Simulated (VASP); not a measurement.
Wanted: the native input for a VASP 6.6.1 run.

| Property | Result |
| --- | --- |
| Task | single point |
| Functional | r2SCAN |
| Dispersion | D3(BJ) |
| Potentials or basis | VASP PAW PBE potentials, release 64 (Pb_d, S) |
| Cutoff | 520 eV |
| k mesh | 7 × 7 × 6 |
| Occupations | fermi-dirac, width 0.05 eV |
| Spin | no spin polarisation |
| Dipole correction | no |
| Further INCAR settings | ALGO = Normal; EDIFF = 1e-06; NBANDS = 28 |

The system is PbS.

```
Pb S
1.0
     2.03749   -5.86899    0.00000
     2.03749    5.86899    0.00000
     0.00000    0.00000    4.19196
Pb S
2 2
Direct
  0.13056 0.86944 0.25000
  0.86944 0.13056 0.75000
  0.35480 0.64520 0.25000
  0.64520 0.35480 0.75000
```

One way to write it, as run:

POSCAR

```
PbS
1.0
    2.0374927668     -5.8689911821      0.0000000000
    2.0374927668      5.8689911821      0.0000000000
    0.0000000000      0.0000000000      4.1919633476
Pb S
2 2
Direct
    0.1305633500      0.8694366500      0.2500000000
    0.8694366500      0.1305633500      0.7500000000
    0.3547970900      0.6452029100      0.2500000000
    0.6452029100      0.3547970900      0.7500000000
```

INCAR.step1

```
ALGO = Normal
EDIFF = 1E-4
ENCUT = 520
GGA = PE
ISMEAR = -1
LASPH = T
LCHARG = F
LREAL = F
LWAVE = T
NBANDS = 28
NELM = 80
PREC = Accurate
SIGMA = 0.05
```

INCAR.step2

```
ALGO = Normal
EDIFF = 1E-6
ENCUT = 520
ISIF = 2
ISMEAR = -1
ISTART = 1
IVDW = 12
LASPH = T
LCHARG = F
LMIXTAU = T
LREAL = F
LWAVE = F
METAGGA = R2SCAN
NBANDS = 28
NELM = 80
PREC = Accurate
SIGMA = 0.05
VDW_A1 = 0.49484001
VDW_A2 = 5.73083694
VDW_S6 = 1.0
VDW_S8 = 0.78981345
```

KPOINTS

```
k-points
0
Gamma
  7 7 6
```

Potentials or basis: VASP PAW PBE potentials, release 64 (Pb_d, S).

The run is started by

```bash
$ cat potpaw_PBE.64/Pb_d/POTCAR potpaw_PBE.64/S/POTCAR > POTCAR
$ cp INCAR.step1 INCAR
$ mpirun -np 1 vasp_std > vasp.out
$ cp INCAR.step2 INCAR
$ mpirun -np 1 vasp_std > vasp.out
```

Results of the run:

| Property | Result |
| --- | --- |
| Pressure | 2.8 GPa |
| Largest force | 0.414 eV/Å |
| Band gap on the k mesh | 1.38 eV (least direct gap 1.75 eV) |
| Dispersion energy per atom | -0.171 eV |

Caveat: the PAW data sets were made with another functional, which shifts forces and pressure a little; spin-orbit coupling is left out, which moves the levels of the heavy elements.

Wall time 7.1 min on 1 thread of AMD EPYC 9R45 96-Core Processor (Zen 5), on a shared host, peak memory 0.35 GiB.
